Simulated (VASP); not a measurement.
# CsI (Fm-3m) in VASP: settings compared

CsI is run at these levels: PBE, r2SCAN; tasks: single point.

All numbers are computed with VASP 6.6.1; they aren't measurements. Logs are shortened: lines on timing, memory, paths and dates and some standing lists are left out, and cuts for length are marked.

## 1. The cell of the first run

Symmetry: Fm-3m, No. 225, cubic system. Conventional cell: a = 7.842 Å, b = 7.842 Å, c = 7.842 Å, α = 90.00°, β = 90.00°, γ = 90.00°. Within 5.1 Å of Cs (site symmetry m-3m) lie 6 I at 3.92 Å. Within 5.1 Å of I (site symmetry m-3m) lie 6 Cs at 3.92 Å.

## 2. Single point, PBE

Input file INCAR:

```
ALGO = Normal
EDIFF = 1E-7
ENCUT = 520
GGA = PE
ISIF = 2
ISMEAR = -1
LASPH = True
LCHARG = False
LREAL = False
LWAVE = False
NBANDS = 15
NELM = 100
PREC = Accurate
SIGMA = 0.02
```

Input file KPOINTS:

```
k-points
0
Gamma
  6 6 6
```

Input file POSCAR:

```
CsI
1.0
    0.0000000000      3.9209930748      3.9209930748
    3.9209930748      0.0000000000      3.9209930748
    3.9209930748      3.9209930748      0.0000000000
Cs I
1 1
Direct
    0.0000000000      0.0000000000      0.0000000000
    0.5000000000      0.5000000000      0.5000000000
```

Potentials or basis: VASP PAW PBE potentials, release 64 (Cs_sv, I).

The run is started by

```bash
$ cat potpaw_PBE.64/Cs_sv/POTCAR potpaw_PBE.64/I/POTCAR > POTCAR
$ mpirun -np 1 vasp_std > vasp.out
```

OUTCAR:

```text
EDIFF = 1E-7
   ENCUT = 520
   GGA = PE
   ISIF = 2
   ISMEAR = -1
   LASPH = True
   LREAL = False
   NELM = 100
   PREC = Accurate

 ion  position               nearest neighbor table
   1  0.000  0.000  0.000-
   2  0.500  0.500  0.500-

  LATTYP: Found a face centered cubic cell.
 ALAT       =     7.8419861496

  Lattice vectors:

 A1 = (   0.0000000000,   3.9209930748,   3.9209930748)
 A2 = (   3.9209930748,   0.0000000000,   3.9209930748)
 A3 = (   3.9209930748,   3.9209930748,   0.0000000000)

Analysis of symmetry for initial positions (statically):
=====================================================================
 Subroutine PRICEL returns:
 Original cell was already a primitive cell.

 Routine SETGRP: Setting up the symmetry group for a
 face centered cubic supercell.

 Subroutine GETGRP returns: Found 48 space group operations
 (whereof 48 operations were pure point group operations)
 out of a pool of 48 trial point group operations.

The static configuration has the point symmetry O_h .

Analysis of symmetry for dynamics (positions and initial velocities):
=====================================================================
 Subroutine PRICEL returns:
 Original cell was already a primitive cell.

 Routine SETGRP: Setting up the symmetry group for a
 face centered cubic supercell.

 Subroutine GETGRP returns: Found 48 space group operations
 (whereof 48 operations were pure point group operations)
 out of a pool of 48 trial point group operations.

The dynamic configuration has the point symmetry O_h .

 Subroutine INISYM returns: Found 48 space group operations
 (whereof 48 operations are pure point group operations),
 and found     1 'primitive' translations

----------------------------------------------------------------------------------------

                                     Primitive cell

  volume of cell :     120.5642

  direct lattice vectors                    reciprocal lattice vectors
     0.000000000  3.920993075  3.920993075    -0.127518715  0.127518715  0.127518715
     3.920993075  0.000000000  3.920993075     0.127518715 -0.127518715  0.127518715
     3.920993075  3.920993075  0.000000000     0.127518715  0.127518715 -0.127518715

  length of vectors
     5.545121584  5.545121584  5.545121584     0.220868894  0.220868894  0.220868894

  position of ions in fractional coordinates (direct lattice)
     0.000000000  0.000000000  0.000000000
     0.500000000  0.500000000  0.500000000

  ion indices of the primitive-cell ions
   primitive index   ion index
                 1           1
                 2           2

----------------------------------------------------------------------------------------

 KPOINTS: k-points

Automatic generation of k-mesh.
 Grid dimensions read from file:
 generate k-points for:    6    6    6

 Generating k-lattice:

  Cartesian coordinates                     Fractional coordinates (reciprocal lattice)
    -0.021253119  0.021253119  0.021253119     0.166666667  0.000000000  0.000000000
     0.021253119 -0.021253119  0.021253119     0.000000000  0.166666667  0.000000000
     0.021253119  0.021253119 -0.021253119     0.000000000  0.000000000  0.166666667

  Length of vectors
     0.036811482  0.036811482  0.036811482

  Shift w.r.t. Gamma in fractional coordinates (k-lattice)
     0.000000000  0.000000000  0.000000000

 Subroutine IBZKPT returns following result:
 ===========================================

 Found     16 irreducible k-points:

 Following reciprocal coordinates:
            Coordinates               Weight
  0.000000  0.000000  0.000000      1.000000
  0.166667  0.000000  0.000000      8.000000
  0.333333  0.000000  0.000000      8.000000
  0.500000  0.000000  0.000000      4.000000
  0.166667  0.166667  0.000000      6.000000
  0.333333  0.166667  0.000000     24.000000
[... 8 lines left out ...]
 -0.333333  0.333333  0.166667     24.000000
 -0.333333  0.500000  0.166667     12.000000
   k-points           NKPTS =     16   k-points in BZ     NKDIM =     16   number of bands    NBANDS=     15
   number of dos      NEDOS =    301   number of ions     NIONS =      2
   total plane-waves  NPLWV =  74088
   dimension x,y,z NGX =    42 NGY =   42 NGZ =   42
   dimension x,y,z NGXF=    84 NGYF=   84 NGZF=   84
   ions per type =               1   1
   NGX,Y,Z   is equivalent  to a cutoff of  12.59, 12.59, 12.59 a.u.
   NGXF,Y,Z  is equivalent  to a cutoff of  25.18, 25.18, 25.18 a.u.
 SYSTEM =  unknown system
   PREC   = accura    normal or accurate (medium, high low for compatibility)
   ISTART =      0    job   : 0-new  1-cont  2-samecut
   ICHARG =      2    charge: 1-file 2-atom 10-const
   ISPIN  =      1    spin polarized calculation?
   LNONCOLLINEAR =      F non collinear calculations
   LSORBIT =      F    spin-orbit coupling
   LASPH  =      T    aspherical Exc in radial PAW
   ENCUT  =  520.0 eV  38.22 Ry    6.18 a.u.  10.31 10.31 10.31*2*pi/ulx,y,z
   NELM   =    100;   NELMIN=  2; NELMDL= -5     # of ELM steps
   EDIFF  = 0.1E-06   stopping-criterion for ELM
   LREAL  =      F    real-space projection
   EDIFFG = 0.1E-05   stopping-criterion for IOM
   NSW    =      0    number of steps for IOM
   IBRION =     -1    ionic relax: 0-MD 1-quasi-New 2-CG
   NFREE  =      0    steps in history (QN), initial steepest desc. (CG)
   ISIF   =      2    stress and relaxation
   ISYM   =      2    0-nonsym 1-usesym 2-fastsym
   POTIM  = 0.5000    time-step for ionic-motion
   TEBEG  =    0.0;   TEEND  =   0.0 temperature during run
   PSTRESS=    0.0 pullay stress
   NELECT =      16.0000    total number of electrons
   NUPDOWN=      -1.0000    fix difference up-down
   EMIN   =  10.00;   EMAX   =-10.00  energy-range for DOS
   EFERMI =   0.00;   METHOD = LEGACY
   ISMEAR =    -1;   SIGMA  =   0.02  broadening in eV -4-tet -1-fermi 0-gaus
   EFERMI_NEDOS =   21; number of points for ismear=-14 and -15
   IALGO  =     38    algorithm
   IMIX   =      4    mixing-type and parameters
     AMIX     =   0.40;   BMIX     =  1.00
     AMIX_MAG =   1.60;   BMIX_MAG =  1.00
  volume/ion in A,a.u.               =      60.28       406.80
  Fermi-wavevector in a.u.,A,eV,Ry     =   0.835043  1.578002  9.487295  0.697297
  Thomas-Fermi vector in A             =   1.948535
   LORBIT       =      0    0 simple, 1 ext, 2 COOP (PROOUT), +10 PAW based schemes
   GGA     = PE    functional components
   LHFCALC =     F    Hartree Fock is set to
   AEXX    =    0.0000 exact exchange contribution
   IVDW    =     0    specifies the selected vdW correction
   LEPSILON=     F    determine dielectric tensor
   LRPA    =     F    only Hartree local field effects (RPA)
 non-spin polarized calculation
  energy-cutoff  :      520.00
  volume of cell :      120.56
 maximum number of plane-waves:      3287
 NGX is ok and might be reduce to    42
   NGX = 21   NGY = 21   NGZ = 21

 number of electron      15.9999999 magnetization

 Free energy of the ion-electron system (eV)
  ---------------------------------------------------
  ext. energy  EPLUGINS =         0.00000000
  ---------------------------------------------------
  free energy    TOTEN  =        -5.50741340 eV

  energy without entropy =       -5.50741340  energy(sigma->0) =       -5.50741340

 E-fermi :  -0.3899     XC(G=0):  -6.6788

 val. band max:       -0.8057731183   @ k =   0.0000   0.0000   0.0000
 cond. band min:       3.0647049645   @ k =   0.0000   0.0000   0.0000
 fundamental gap:      3.8704780828
 Fermi energy:        -0.3898924207

 k-point     1 :       0.0000    0.0000    0.0000
  band No.  band energies     occupation
      1     -20.7914      2.00000
      2     -10.9836      2.00000
      3      -7.5865      2.00000
      4      -7.5865      2.00000
      5      -7.5865      2.00000
      6      -0.8058      2.00000
      7      -0.8058      2.00000
      8      -0.8058      2.00000
      9       3.0647      0.00000
     10       4.8602      0.00000
     11       4.8602      0.00000
     12       4.8602      0.00000
     13       5.4018      0.00000
     14       5.4018      0.00000
     15       8.0054      0.00000

 k-point     2 :       0.1667    0.0000    0.0000
  band No.  band energies     occupation
      1     -20.7896      2.00000
      2     -10.9926      2.00000
      3      -7.5874      2.00000
      4      -7.5874      2.00000
      5      -7.5768      2.00000
      6      -1.0335      2.00000
      7      -0.8913      2.00000
      8      -0.8913      2.00000
      9       3.5812      0.00000
     10       4.8329      0.00000
     11       5.1125      0.00000
     12       5.1125      0.00000
     13       5.7617      0.00000
     14       5.7617      0.00000
     15       8.7074      0.00000

 k-point     3 :       0.3333    0.0000    0.0000
  band No.  band energies     occupation
      1     -20.7862      2.00000
      2     -11.0107      2.00000
      3      -7.5891      2.00000
      4      -7.5891      2.00000
      5      -7.5576      2.00000
      6      -1.4020      2.00000
      7      -1.0495      2.00000
      8      -1.0495      2.00000
      9       4.5829      0.00000
     10       5.1091      0.00000
     11       5.8151      0.00000
     12       5.8151      0.00000
     13       6.6785      0.00000
     14       6.6785      0.00000
     15       8.3534      0.00000
[... 199 lines left out ...]
 k-point    15 :      -0.3333    0.3333    0.1667
  band No.  band energies     occupation
      1     -20.7830      2.00000
      2     -10.9852      2.00000
      3      -7.6666      2.00000
      4      -7.6602      2.00000
      5      -7.5704      2.00000
      6      -1.2949      2.00000
      7      -1.0585      2.00000
      8      -1.0503      2.00000
      9       4.9296      0.00000
     10       5.0397      0.00000
     11       6.0917      0.00000
     12       6.1084      0.00000
     13       7.0613      0.00000
     14       7.7761      0.00000
     15       7.8557      0.00000

 k-point    16 :      -0.3333    0.5000    0.1667
  band No.  band energies     occupation
      1     -20.7825      2.00000
      2     -10.9686      2.00000
      3      -7.7137      2.00000
      4      -7.6690      2.00000
      5      -7.5894      2.00000
      6      -1.1393      2.00000
      7      -1.0685      2.00000
      8      -0.9725      2.00000
      9       4.2564      0.00000
     10       5.5671      0.00000
     11       5.6719      0.00000
     12       6.1830      0.00000
     13       6.9222      0.00000
     14       7.4809      0.00000
     15       8.2717      0.00000

------------------------ aborting loop because EDIFF is reached ----------------------------------------

  FORCE on cell =-STRESS in cart. coord.  units (eV):
  Direction    XX          YY          ZZ          XY          YZ          ZX
  --------------------------------------------------------------------------------------
  -------------------------------------------------------------------------------------
  Total        0.0452773      0.0452773      0.0452773      0.0000000      0.0000000      0.0000000
  in kB        0.6016898      0.6016898      0.6016898      0.0000000      0.0000000      0.0000000
  external PRESSURE =       0.6016898 kB  Pullay stress =       0.0000000 kB

 VOLUME and BASIS-vectors are now :
 -----------------------------------------------------------------------------
  energy-cutoff  :      520.00
  volume of cell :      120.56
      direct lattice vectors                 reciprocal lattice vectors
     0.000000000  3.920993075  3.920993075    -0.127518715  0.127518715  0.127518715
     3.920993075  0.000000000  3.920993075     0.127518715 -0.127518715  0.127518715
     3.920993075  3.920993075  0.000000000     0.127518715  0.127518715 -0.127518715

 POSITION                                       TOTAL-FORCE (eV/Angst)
 -----------------------------------------------------------------------------------
      0.00000      0.00000      0.00000         0.000000      0.000000      0.000000
      3.92099      3.92099      3.92099        -0.000000     -0.000000     -0.000000
 -----------------------------------------------------------------------------------
    total drift:                               -0.000000     -0.000000     -0.000000

  FREE ENERGIE OF THE ION-ELECTRON SYSTEM (eV)
  ---------------------------------------------------
  free  energy   TOTEN  =        -5.5074134035 eV

  energy  without entropy=       -5.5074134035  energy(sigma->0) =       -5.50741340
```

It took 30 s on 1 thread of AMD EPYC 7R43 (Zen 3), shared host; peak memory 0.23 GiB.

What came out:

* Free energy: -5.5074 eV
* Pressure: 0.1 GPa
* Band gap on the k mesh: 3.87 eV, direct

Caveat: spin-orbit coupling is left out, which moves the levels of the heavy elements. As with any semilocal functional, this PBE gap is likely too small.

## 3. Single point, r2SCAN

This run uses another cell than the first one, of 59.01 Å³/atom, 0.979 times its volume.

Input file POSCAR:

```
CsI
1.0
    0.0000000000      3.8932108127      3.8932108127
    3.8932108127      0.0000000000      3.8932108127
    3.8932108127      3.8932108127      0.0000000000
Cs I
1 1
Direct
    0.0000000000      0.0000000000      0.0000000000
    0.5000000000      0.5000000000      0.5000000000
```

Input file INCAR.step1:

```
PREC = Accurate ; ENCUT = 520
ISMEAR = -1 ; SIGMA = 0.02
LREAL = F ; LASPH = T
NELM = 100 ; NBANDS = 15
GGA = PE ; ALGO = Normal
EDIFF = 1E-4 ; LWAVE = T
LCHARG = F
```

Input file INCAR.step2:

```
PREC = Accurate ; ENCUT = 520
EDIFF = 1E-6 ; ISMEAR = -1
SIGMA = 0.02 ; LREAL = F
LASPH = T ; NELM = 100
ALGO = Normal ; ISIF = 2
LWAVE = F ; LCHARG = T
METAGGA = R2SCAN ; LMIXTAU = T
LELF = T ; LVHAR = T
NBANDS = 15 ; ISTART = 1
```

Input file KPOINTS:

```
Automatic mesh
0
Gamma
  6 6 6
```

Potentials or basis: VASP PAW PBE potentials, release 64 (Cs_sv, I).

The run is started by

```bash
$ cat potpaw_PBE.64/Cs_sv/POTCAR potpaw_PBE.64/I/POTCAR > POTCAR
$ cp INCAR.step1 INCAR
$ mpirun -np 1 vasp_std > vasp.out
$ cp INCAR.step2 INCAR
$ mpirun -np 1 vasp_std > vasp.out
```

Run time: 2.1 min. Hardware: 1 thread of AMD EPYC 7R43 (Zen 3), shared host; peak memory 0.25 GiB.

The run converged. Its results:

```yaml
Free_energy: -53.1173 eV
Pressure: 0.0 GPa
Band_gap_on_the_k_mesh: 4.46 eV, direct
```

Levels at points of the mesh, in eV from the valence-band top:
```
           k point  band 4  band 5  band 6  band 7  band 8  band 9  band 10  band 11  band 12  band 13
(0.00, 0.00, 0.00)   -6.90   -6.90    0.00    0.00    0.00    4.46     6.16     6.16     6.16     6.87
(0.50, 0.00, 0.00)   -6.90   -6.84   -0.77   -0.33   -0.33    6.28     6.83     7.97     7.97     8.82
(0.50, 0.50, 0.00)   -6.96   -6.96   -0.30   -0.10   -0.10    4.85     6.62     7.69     8.15     8.34
```

Caveat: the PAW data sets were made with another functional, which shifts forces and pressure a little; spin-orbit coupling is left out, which moves the levels of the heavy elements. A k mesh can miss the band edges.
